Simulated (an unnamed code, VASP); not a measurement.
**CrTeSe in VASP and in the unnamed code**

```xyz
3
Lattice="3.3515 0.0000 0.0000 -1.6758 2.9025 0.0000 0.0000 0.0000 30.7528" Properties=species:S:1:pos:R:3 pbc="T T T"
Cr    0.0000    1.9350    9.0872
Se    1.6758    0.9675   10.5748
Te    1.6758    0.9675    7.3380
```

Alike in both runs: task single point; functional r2SCAN; k mesh 12 × 12 × 1; no spin polarisation.

```csv
,VASP,unnamed code
version,VASP 6.6.1,unnamed code
potentials or method,"VASP PAW PBE potentials, release 64 (Cr_pv, Se, Te)","plane waves, PAW"
plane-wave cutoff (eV),520,500
occupations,"gaussian, width 0.01 eV",fixed
valence electrons in the cell,24,46
```

|  | VASP | unnamed code | unnamed code less VASP |
| --- | --- | --- | --- |
| gap on the k mesh at the Fermi level (eV) | 0.59 | 0.60 | +0.006 |

VASP's potentials were made for PBE, not for r2SCAN. VASP's potentials hold 24 valence electrons a cell and the unnamed code's 46, so a difference there can come from the potentials and not from the codes. The unnamed code's warnings: xc potential rough in thin density.

Spin-orbit coupling is off throughout.

Run times:

- unnamed code: 16 s of wall time on 4 threads of an Arm Neoverse V1, started by `dft run input.yaml --threads 4 --pin off --max-ram 5529MiB --backend cpu --events-out ev --progress --plain --runs-dir out`.

Each time is that of a single run on a shared host, so it is rough. A time includes anything else that the run computed. The unnamed code was a development build. These times show the scale of the cost.
